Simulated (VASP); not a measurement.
ZnIF, 3 atoms in the cell. The cell holds a slab with vacuum, 3 atoms: a = 3.652 Å, b = 3.652 Å, c = 29.239 Å, α = 90.00°, β = 90.00°, γ = 120.00°. 

```yaml
Program: VASP 6.6.1
Task: single point
Functional: PBE
Potentials_or_basis: VASP PAW PBE potentials, release 64 (Zn, F, I)
Cutoff: 520 eV
k_mesh: 12 × 12 × 1
Occupations: fermi-dirac, width 0.02 eV
Spin: no spin polarisation
Dipole_correction: yes
Further_INCAR_settings: ALGO = Normal; EDIFF = 1e-06; NBANDS = 20
```

Potentials or basis: VASP PAW PBE potentials, release 64 (Zn, F, I).

Launch:

```console
$ cat potpaw_PBE.64/Zn/POTCAR potpaw_PBE.64/F/POTCAR potpaw_PBE.64/I/POTCAR > POTCAR
$ mpirun -np 1 vasp_std > vasp.out
```

Hardware: 1 thread of Oxide Virtual Turin-like Processor, on a shared host.

Problem. Estimate the wall time of this run.

Solution. Run time: 4.9 min on 1 thread of Oxide Virtual Turin-like Processor, with other jobs on the host, peak memory 0.47 GiB. Counts: scf iterations 23, k points 19.
